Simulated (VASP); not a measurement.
Input of a VASP 6.6.1 run:

Contents of INCAR:

```
SYSTEM = BP
ALGO     = Normal         ! electronic algorithm
EDIFF    = 1E-8           ! SCF threshold, eV
ENCUT    = 420            ! plane-wave cutoff, eV
GGA      = PE             ! functional
GGA_COMPAT= .False.      
ISIF     = 2              ! what is computed and relaxed
ISMEAR   = -1             ! smearing method
LASPH    = .True.         ! aspherical terms in the spheres
LCHARG   = .False.        ! write CHGCAR
LEFG     = .True.       
LREAL    = .False.        ! projectors in reciprocal space
LWAVE    = .False.        ! write WAVECAR
NBANDS   = 11             ! bands
NELM     = 120            ! most SCF steps
PREC     = Accurate       ! precision mode
SIGMA    = 0.05           ! smearing width, eV
```

File KPOINTS:

```
k-points
0
Gamma
  16 16 16
  0 0 0
```

File POSCAR:

```
BP
1.0
    0.0000000000      2.1160848610      2.1160848610
    2.1160848610      0.0000000000      2.1160848610
    2.1160848610      2.1160848610      0.0000000000
B P
1 1
Direct
    0.0000000000      0.0000000000      0.0000000000
    0.5000000000      0.5000000000      0.5000000000
```

Potentials or basis: VASP PAW PBE potentials, release 64 (B, P).

The run is started by

```bash
$ cat potpaw_PBE.64/B/POTCAR potpaw_PBE.64/P/POTCAR > POTCAR
$ mpirun -np 1 vasp_std > vasp.out
```

(1) Estimate the pressure.

(2) Predict the band gap on the k mesh.

## Answers

(1) 11.1 GPa.

(2) zero (bands 4 and 5 overlap by 3.93 eV).

Caveat: the cell stands under pressure.

The VASP run behind this (2 atoms in its input) took 15 s (wall time) on one MPI rank of AMD EPYC 7R43 (Zen 3). The host was shared with other jobs.
